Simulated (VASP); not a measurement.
Here is a VASP 6.6.1 calculation.

The input INCAR:

```
ALGO     = Normal         # electronic algorithm
EDIFF    = 1E-8           # SCF threshold, eV
ENCUT    = 600            # plane-wave cutoff, eV
GGA      = PE             # functional
GGA_COMPAT= False        
IBRION   = 8              # ionic algorithm
ISIF     = 2              # what is computed and relaxed
ISMEAR   = 0              # smearing method
LASPH    = True           # aspherical terms in the spheres
LCHARG   = False          # write CHGCAR
LEPSILON = True           # dielectric tensor by DFPT
LREAL    = False          # projectors in reciprocal space
LWAVE    = False          # write WAVECAR
NELM     = 120            # most SCF steps
NSW      = 1              # ionic steps
PREC     = Accurate       # precision mode
SIGMA    = 0.01           # smearing width, eV
```

Contents of KPOINTS:

```
k-points
0
Gamma
  12 12 12
```

POSCAR

```
BN
1.0
    0.0000000000      1.8243291452      1.8243291452
    1.8243291452      0.0000000000      1.8243291452
    1.8243291452      1.8243291452      0.0000000000
B N
1 1
Direct
    0.0000000000      0.0000000000      0.0000000000
    0.2500000000      0.2500000000      0.2500000000
```

Potentials or basis: VASP PAW PBE potentials, release 64 (B, N).

Launch:

```sh
$ cat potpaw_PBE.64/B/POTCAR potpaw_PBE.64/N/POTCAR > POTCAR
$ mpirun -np 1 vasp_std > vasp.out
```

(1) Predict the electronic dielectric tensor (diagonal).

(2) Estimate the Born charges (mean of the diagonal).

(3) Predict the highest phonon frequency at Γ, LO-TO splitting left out.

## Answers

(1) 4.64.

(2) B +1.92; N -1.92 e.

(3) 1005 cm⁻¹.

Caveat: the cell stands under pressure or tension, which shifts response properties.

Cost: the PBE phonon run behind this took 3.4 min of wall time on one MPI rank of Intel Xeon (Emerald Rapids). The host was shared, so the time is rough.
